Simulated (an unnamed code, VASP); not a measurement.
# WBrCl3O: VASP beside the unnamed code

The input INCAR:

```
SYSTEM = WBrCl3O
PREC = Accurate
ENCUT = 520
EDIFF = 1E-6
ISMEAR = 0
SIGMA = 0.05
LREAL = .False.
LASPH = .True.
NELM = 80
ALGO = Normal
ISIF = 2
LWAVE = .False.
LCHARG = .True.
GGA = PE
IVDW = 12
LELF = .True.
LVHAR = .True.
NBANDS = 33
```

Contents of KPOINTS:

```
regular mesh
0
Gamma
  8 6 6
  0 0 0
```

POSCAR

```
WBrCl3O
1.0
    3.9064323425     -0.0017316811      0.0126510597
    1.9403212445      6.0798969100     -0.1281911936
    1.9698079037     -0.0672932138      6.1910776846
W Br Cl O
1 1 3 1
Direct
    0.0111066903      0.9976512350      0.9961851633
    0.8022580666      0.2028165489      0.3424451193
   -0.0074618252      0.3217653006      0.8544992322
    0.1316685632      0.6755937056      0.2120793250
    0.3224000805      0.8053438255      0.7078307353
    0.5623883636      0.9980218059      0.9961276775
```

Input for the unnamed code:

```yaml
crystal:
  lattice:
    - [3.9064323425, -0.0017316811, 0.0126510597]
    - [1.9403212445, 6.07989691, -0.1281911936]
    - [1.9698079037, -0.0672932138, 6.1910776846]
  atoms:
    - { symbol: W, position: [0.0111066903, 0.997651235, 0.9961851633] }
    - { symbol: Br, position: [0.8022580666, 0.2028165489, 0.3424451193] }
    - { symbol: Cl, position: [-0.0074618252, 0.3217653006, 0.8544992322] }
    - { symbol: Cl, position: [0.1316685632, 0.6755937056, 0.212079325] }
    - { symbol: Cl, position: [0.3224000805, 0.8053438255, 0.7078307353] }
    - { symbol: O, position: [0.5623883636, 0.9980218059, 0.9961276775] }
basis:
  ecutwfc: 420
kpoints:
  mp_grid: { grid: [8, 6, 6] }
hamiltonian:
  xc: pbe
  dispersion: d3bj
scf:
  occupations: { method: gaussian, width: 0.05 }
output:
  forces: true
  stress: true
  eigenvalues: true
```

Change from the starting cell: all Cl atoms moved +0.225 Å, as atom 3 along Cartesian [0 0 1].

Alike in both runs: task single point; functional PBE; dispersion D3(BJ); k mesh 8 × 6 × 6; occupations gaussian, width 0.05 eV; no spin polarisation.

|  | VASP | unnamed code |
| --- | --- | --- |
| version | VASP 6.6.1 | unnamed code |
| potentials or method | VASP PAW PBE potentials, release 64 (W_sv, Br, Cl, O) | scalar-relativistic, plane waves, PAW |
| plane-wave cutoff (eV) | 520 | 420 |
| valence electrons in the cell | 48 | 48 |

The unnamed code gave:

| Property | Result |
| --- | --- |
| gap on the k mesh at the Fermi level (eV) | 1.32 |
| least direct gap on the mesh (eV) | 1.34 |
| pressure (GPa) | 4.3 |
| traceless stress, the component that is largest in VASP (GPa) | 3.66 |
| rms of the force components (eV/Å) | 1.365 |

Question: What did VASP give for the same quantities?

Answer: gap on the k mesh at the Fermi level (eV): 1.33; least direct gap on the mesh (eV): 1.34; pressure (GPa): 4.5; traceless stress, the component that is largest in VASP (GPa): 3.66; rms of the force components (eV/Å): 1.356.

Atom by atom the forces differ by 0.134 eV/Å (rms over components).

Spin-orbit coupling is off throughout.

Cost of the runs:

- unnamed code: 15 s of wall time on 1 thread of an AMD EPYC 9R45 (Zen 5), started by `dft run input.yaml --threads 1 --pin off --max-ram 2560MiB --backend cpu --events-out ev --progress --plain --runs-dir out`.

Each run was timed once on a shared host, so it is rough. A time includes anything else that the run computed. The unnamed code was a development build.
